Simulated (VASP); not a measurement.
Set up this calculation in VASP 6.6.1, as the native input.

- Task: single point
- Functional: LDA
- Potentials or basis: VASP PAW LDA potentials, release 64 (In_d, Sb)
- Cutoff: 500 eV
- k mesh: 10 × 8 × 10
- Occupations: gaussian, width 0.1 eV
- Spin: no spin polarisation
- Dipole correction: no
- Further INCAR settings: ALGO = Normal; EDIFF = 1e-06; NBANDS = 26

The structure of InSb (l) lies in POSCAR:

```
InSb
1.0
    4.5321696654      0.0000000000      0.0000000000
    0.0000000000      6.4094558078      0.0000000000
    0.0000000000      0.0000000000      4.5822419482
In Sb
2 2
Direct
    0.0000000000      0.0009719122      0.0000000000
    0.5000000000      0.5009719122      0.5000000000
    0.0000000000      0.2490280878      0.5000000000
    0.5000000000      0.7490280878      0.0000000000
```

The input as run:

INCAR

```
SYSTEM = InSb
ALGO = Normal
EDIFF = 1E-6
ENCUT = 500
GGA = CA
GGA_COMPAT = .FALSE.
ISIF = 2
ISMEAR = 0
LASPH = .TRUE.
LCHARG = .FALSE.
LREAL = .FALSE.
LWAVE = .FALSE.
NBANDS = 26
NELM = 120
PREC = Accurate
SIGMA = 0.1
```

KPOINTS

```
k-points
0
G
  10 8 10
  0 0 0
```

Potentials or basis: VASP PAW LDA potentials, release 64 (In_d, Sb).

Command:

```sh
$ cat potpaw_LDA.64/In_d/POTCAR potpaw_LDA.64/Sb/POTCAR > POTCAR
$ mpirun -np 1 vasp_std > vasp.out
```

Results of the run:

- Pressure: 0.5 GPa

Wall time 11 min on 1 thread of Intel Xeon 8259CL, with other jobs on the host, peak memory 0.58 GiB.
